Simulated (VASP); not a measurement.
Mg7MnS8 (a cell with a defect): single point with PBEsol

Mg7MnS8 (a cell with a defect):

```
S Mg Mn
1.0
     0.00000    5.18198    5.18198
     5.18198    0.00000    5.18198
     5.18198    5.18198    0.00000
S Mg Mn
8 7 1
Cartesian
  2.6218 5.2008 5.2660
  7.7144 5.3378 5.1356
  5.2876 2.7099 5.2477
  5.2495 7.9159 5.2246
  5.2889 5.1560 2.4569
  5.1334 5.2611 7.6452
  2.5624 2.6784 2.6690
  7.7971 7.7606 7.8978
  5.1806 0.0844 5.1525
  7.7396 7.8018 10.1072
  2.5565 2.6372 5.1777
  7.8050 5.2781 2.7553
  2.5309 5.1553 2.6744
  10.2662 7.7032 7.7638
  5.1480 7.8095 7.6643
  5.0022 5.1520 5.1197
```

| Item | Value |
| --- | --- |
| Program | VASP 6.6.1 |
| Task | single point |
| Functional | PBEsol |
| Potentials or basis | VASP PAW PBE potentials, release 64 (S, Mg, Mn_pv) |
| Cutoff | 400 eV |
| k mesh | 2 × 2 × 2, shifted |
| Occupations | fermi-dirac, width 0.05 eV |
| Spin | collinear spin |
| Starting moments | [0.062, 0.062, 0.062, 0.062, 0.062, 0.062, 0.062, 0.062, 0.062, 0.062, 0.062, 0.062, 0.062, 0.062, 0.062, 0.062] μB |

- Largest force: 2.565 eV/Å
- Net moment: 4.00 μB per cell
- Site moments: S -0.01, -0.04, -0.02, -0.00, +0.00 (each value once); Mg +0.01, +0.00 (each value once); Mn +3.85 μB
- Valence electrons inside the program's atomic spheres: S 3.74, 3.75, 3.76, 3.81 (each value once); Mg 0.30, 0.34, 0.32, 0.33, 0.29, 0.31 (each value once); Mn 11.27

Forces on the atoms (eV/Å):
```
S    0.489  0.232 -0.114
S   -0.404 -0.626  0.853
S   -0.659  0.247 -0.365
S   -0.666 -0.773 -0.676
S   -0.552  0.291  1.218
S    0.121 -0.231 -0.095
S    0.105 -0.055 -0.470
S   -0.118 -0.027 -2.255
Mg  -0.300  0.017 -0.276
Mg   0.409  0.327  2.511
Mg   0.224  0.008  0.061
Mg  -0.067  0.073 -0.713
Mg   0.118  0.040 -0.468
Mg   0.637  0.292  0.216
Mg  -0.182 -0.062  0.440
Mn   0.845  0.248  0.132
```

Levels at points of the mesh, in eV from the Fermi level:
Spin up:
| k point | band 36 | band 37 | band 38 | band 39 | band 40 | band 41 | band 42 | band 43 |
| --- | --- | --- | --- | --- | --- | --- | --- | --- |
| (0.25, 0.25, 0.25) | -0.87 | -0.49 | -0.45 | 0.01 | 0.17 | 2.81 | 3.11 | 3.14 |
Spin down:
| k point | band 31 | band 32 | band 33 | band 34 | band 35 | band 36 | band 37 | band 38 | band 39 | band 40 |
| --- | --- | --- | --- | --- | --- | --- | --- | --- | --- | --- |
| (0.25, 0.25, 0.25) | -1.23 | -1.09 | -1.03 | -0.50 | -0.46 | 1.18 | 1.22 | 1.25 | 2.02 | 2.06 |

Wall time 2.7 min on 1 thread of Intel(R) Xeon(R) 6975P-C (Granite Rapids), on a shared host, peak memory 0.42 GiB.

Caveat: the cell carries a net charge on a neutralising background, which shifts energy and pressure; the cell is charged against a uniform background, so pressure and absolute levels hang on convention; the PAW data sets were made with another functional, which shifts forces and pressure a little; semilocal functionals often make such compounds metallic where correlation or magnetic order opens a gap, which also shifts bond lengths.
